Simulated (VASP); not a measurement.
Input of a VASP 6.6.1 run:

The input INCAR:

```
SYSTEM = CoSi2
ALGO = Normal
EDIFF = 1E-6
ENCUT = 520
GGA = PS
ISIF = 2
ISMEAR = 0
LASPH = .True.
LCHARG = .True.
LELF = .True.
LREAL = .False.
LVHAR = .True.
LWAVE = .False.
NBANDS = 16
NELM = 100
PREC = Accurate
SIGMA = 0.15
```

File KPOINTS:

```
k-points
0
Gamma
  16 16 16
  0 0 0
```

The input POSCAR:

```
CoSi2
1.0
    0.0000000000      2.6562539604      2.6562539604
    2.6562539604      0.0000000000      2.6562539604
    2.6562539604      2.6562539604      0.0000000000
Co Si
1 2
Direct
    0.0000000000      0.0000000000      0.0000000000
    0.2744524455      0.2744524455      0.2744524455
    0.7255475545      0.7255475545      0.7255475545
```

Potentials or basis: VASP PAW PBE potentials, release 64 (Co, Si).

Launch:

```sh
$ cat potpaw_PBE.64/Co/POTCAR potpaw_PBE.64/Si/POTCAR > POTCAR
$ mpirun -np 1 vasp_std > vasp.out
```

Predict the band gap on the k mesh.

zero (an odd number of electrons rules out a gap without spin polarisation).

What does it give for the largest force?

2.136 eV/Å.

Stress tensor (GPa, compression positive):
```
 7.32 -8.77 -8.77
-8.77  7.32 -8.77
-8.77 -8.77  7.32
```

Caveat: the cell differs from its parent crystal (atoms displaced along a vibrational mode); the cell stands under pressure; the PAW data sets were made with another functional, which shifts forces and pressure a little; the run has no spin polarisation. Spin polarisation is off, so any magnetic state and its effect on volume and gap are missing.

The PBEsol single point behind this (3 atoms in its input) needed 5.3 min (wall time) on one MPI rank of Intel Xeon 8259CL. The host was shared with other jobs, which can slow a run.
